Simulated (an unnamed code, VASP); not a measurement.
**Two plane-wave programs on GaN**

File INCAR:

```
PREC     = Accurate       # precision mode
ENCUT    = 800            # plane-wave cutoff, eV
EDIFF    = 1E-7           # SCF threshold, eV
ISMEAR   = 0              # smearing method
SIGMA    = 0.1            # smearing width, eV
LREAL    = F              # projectors in reciprocal space
LASPH    = T              # aspherical terms in the spheres
NELM     = 300            # most SCF steps
ALGO     = All            # electronic algorithm
ISIF     = 3              # what is computed and relaxed
LWAVE    = F              # write WAVECAR
LCHARG   = F              # write CHGCAR
ISPIN    = 2              # spin polarisation
MAGMOM   = 0 1            # initial moments
LORBIT   = 11             # projections on sites
GGA      = PE             # functional
IBRION   = 2              # ionic algorithm
NSW      = 90             # ionic steps
EDIFFG   = -0.04          # ionic threshold
GGA_COMPAT= F            
NELMIN   = 4            
ISEARCH  = 1            
KPAR     = 4
```

The input KPOINTS:

```
Automatic mesh
0
Gamma
  6 6 6
```

POSCAR

```
GaN
1.0
    1.7569639900      1.0143836300      4.4083751700
   -1.7569639900      1.0143836300      4.4083751700
    0.0000000000     -2.0287672600      4.4083751700
Ga N
1 1
Direct
    0.0000000000      0.0000000000      0.0000000000
    0.5000000000      0.5000000000      0.5000000000
```

Input for the unnamed code:

```yaml
crystal:
  lattice:
    - [1.75696399, 1.01438363, 4.40837517]
    - [-1.75696399, 1.01438363, 4.40837517]
    - [0.0, -2.02876726, 4.40837517]
  atoms:
    - { symbol: Ga, position: [0.0, 0.0, 0.0] }
    - { symbol: "N", position: [0.5, 0.5, 0.5], spin: 1.0 }
basis:
  ecutwfc: 420
kpoints:
  mp_grid: { grid: [6, 6, 6] }
hamiltonian:
  xc: pbe
scf:
  occupations: { method: gaussian, width: 0.1 }
  lower_state_search: "off"
output:
  forces: true
  stress: true
  eigenvalues: true
  populations: true
magnetization:
  spin_polarized: true
relax:
  adjacent_minimum: "off"
  f_tol: 0.04
  max_steps: 70
  cell: { stress_tol: 0.4 }
```

Alike in both runs: task relaxation of cell and atoms; functional PBE; k mesh 6 × 6 × 6; occupations gaussian, width 0.1 eV; collinear spin.

|  | VASP | unnamed code |
| --- | --- | --- |
| version | VASP 6.6.1 | unnamed code |
| potentials or method | VASP PAW PBE potentials, release 64 (Ga_d, N) | scalar-relativistic, plane waves, PAW |
| plane-wave cutoff (eV) | 800 | 420 |
| valence electrons in the cell | 18 | 18 |

```csv
,VASP,unnamed code,unnamed code less VASP
"gap on the k mesh at the Fermi level, each at its own relaxed structure (eV)",0.36,0.39,+0.027
net moment per atom (μB),0.00,0.00,0.000
relaxed volume (Å³/atom),9.75,9.73,-0.026
relaxed length of the cell vector where the two differ most in proportion (Å),3.021,3.019,-0.0021
```

The unnamed code's warnings: seeded moment not kept.

Noted on VASP's run: the volume moved by over 15 %.

Run times:

- unnamed code: 46 s of wall time on 1 thread of an Arm Neoverse V2, started by `dft run input.yaml --threads 1 --pin off --max-ram 2048MiB --backend cpu --events-out ev --progress --plain --runs-dir out`.

Each time is that of a single run on a host shared with other jobs, which can slow it. The unnamed code's time covers its whole relaxation, of 13 steps. The unnamed code was a development build.
